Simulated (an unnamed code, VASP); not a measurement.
**Two plane-wave programs on VMo3**

Contents of POSCAR:

```
VMo3
1.0
    3.9604743666      0.0000000000      0.0000000000
    0.0000000000      3.9604743666      0.0000000000
    0.0000000000      0.0000000000      3.9604743666
Mo V
3 1
Direct
    0.0000000000      0.5000000000      0.5000000000
    0.5000000000      0.0000000000      0.5000000000
    0.5000000000      0.5000000000      0.0000000000
    0.0000000000      0.0000000000      0.0000000000
```

The input INCAR.step1:

```
SYSTEM = VMo3
ALGO = Normal
EDIFF = 1E-4
ENCUT = 520
GGA = PE
ISMEAR = 0
LASPH = .TRUE.
LCHARG = .FALSE.
LREAL = .FALSE.
LWAVE = .TRUE.
NBANDS = 36
NELM = 80
PREC = Accurate
SIGMA = 0.1
```

File INCAR.step2:

```
SYSTEM = VMo3
ALGO = Normal
EDIFF = 1E-6
ENCUT = 520
ISIF = 2
ISMEAR = 0
ISTART = 1
LASPH = .TRUE.
LCHARG = .FALSE.
LMIXTAU = .TRUE.
LREAL = .FALSE.
LWAVE = .FALSE.
METAGGA = R2SCAN
NBANDS = 36
NELM = 80
PREC = Accurate
SIGMA = 0.1
```

The input KPOINTS:

```
k-points
0
G
  12 12 12
  0 0 0
```

Input for the unnamed code:

```yaml
crystal:
  lattice:
    - [3.9604743666, 0.0, 0.0]
    - [0.0, 3.9604743666, 0.0]
    - [0.0, 0.0, 3.9604743666]
  atoms:
    - { symbol: Mo, position: [0.0, 0.5, 0.5] }
    - { symbol: Mo, position: [0.5, 0.0, 0.5] }
    - { symbol: Mo, position: [0.5, 0.5, 0.0] }
    - { symbol: V, position: [0.0, 0.0, 0.0] }
basis:
  ecutwfc: 500
kpoints:
  mp_grid: { grid: [12, 12, 12] }
hamiltonian:
  xc: r2scan
scf:
  occupations: { method: gaussian, width: 0.1 }
  lower_state_search: "off"
output:
  forces: true
  stress: true
  eigenvalues: true
```

Alike in both runs: task single point; functional r2SCAN; k mesh 12 × 12 × 12; occupations gaussian, width 0.1 eV; no spin polarisation.

|  | VASP | unnamed code |
| --- | --- | --- |
| version | VASP 6.6.1 | unnamed code |
| potentials or method | VASP PAW PBE potentials, release 64 (Mo_sv, V_sv) | scalar-relativistic, plane waves, PAW |
| plane-wave cutoff (eV) | 520 | 500 |
| valence electrons in the cell | 55 | 55 |

VASP gave:

* gap on the k mesh at the Fermi level (eV): none
* pressure (GPa): -1.9

Problem. Which values does the unnamed code return?

Solution. gap on the k mesh at the Fermi level (eV): none; pressure (GPa): -2.7.

VASP's potentials were made for PBE, not for r2SCAN. A gap of «none» marks a metal or a gap that the smearing closes. With one functional, cell and mesh, what is left measures potentials, basis and numerics.

Cost of the runs:

|  | unnamed code | VASP |
| --- | --- | --- |
| wall time | 22 s | not given |
| run on | 1 thread | 1 core |
| processor | Arm Neoverse V2 | Intel Xeon Platinum 8259CL (Skylake/Cascade Lake) |
| launch command | `dft run input.yaml --threads 1 --pin off --max-ram 2560MiB --backend cpu --events-out ev --progress --plain --runs-dir out` | `mpirun -np 1 vasp_std > vasp.out` |

Each time is that of a single run on a shared host, so it is rough. A time includes anything else that the run computed. The unnamed code was a development build. These times show the scale of the cost.
